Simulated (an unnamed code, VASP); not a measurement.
# P in VASP and in the unnamed code

```
P
1.0
    -3.30312    0.00000    0.00000
     0.00000    0.00000   -4.63497
     0.00000  -69.72593    0.00000
P
8
Direct
  0.00000 0.37849 0.01510
  0.00000 0.44322 0.51510
  0.00000 0.62151 0.48490
  0.00000 0.55678 0.98490
  0.50000 0.94322 0.48490
  0.50000 0.87849 0.98490
  0.50000 0.05678 0.01510
  0.50000 0.12151 0.51510
```

Alike in both runs: task single point; functional PBE; k mesh 8 × 6 × 1; occupations gaussian, width 0.05 eV; no spin polarisation.

|  | VASP | unnamed code |
| --- | --- | --- |
| version | VASP 6.6.1 | unnamed code |
| potentials or method | VASP PAW PBE potentials, release 64 (P) | scalar-relativistic, plane waves, PAW |
| plane-wave cutoff (eV) | 500 | 420 |
| valence electrons in the cell | 40 | 40 |

The unnamed code gave:

| Item | Value |
| --- | --- |
| gap on the k mesh at the Fermi level (eV) | 0.91 |
| rms of the force components (eV/Å) | 0.002 |

What did VASP give for the same quantities?

gap on the k mesh at the Fermi level (eV): 0.93; rms of the force components (eV/Å): 0.029.

Atom by atom the forces differ by 0.028 eV/Å (rms over components).

Cost of the runs:

- unnamed code: 64 s of wall time on 2 threads of an Arm Neoverse V1, started by `dft run input.yaml --threads 2 --pin off --max-ram 5120MiB --backend cpu --events-out ev --progress --plain --runs-dir out`.

Each run was timed once on a shared host, so it is rough. A run may also have computed things that aren't shown. The unnamed code was a development build. These times show the scale of the cost.
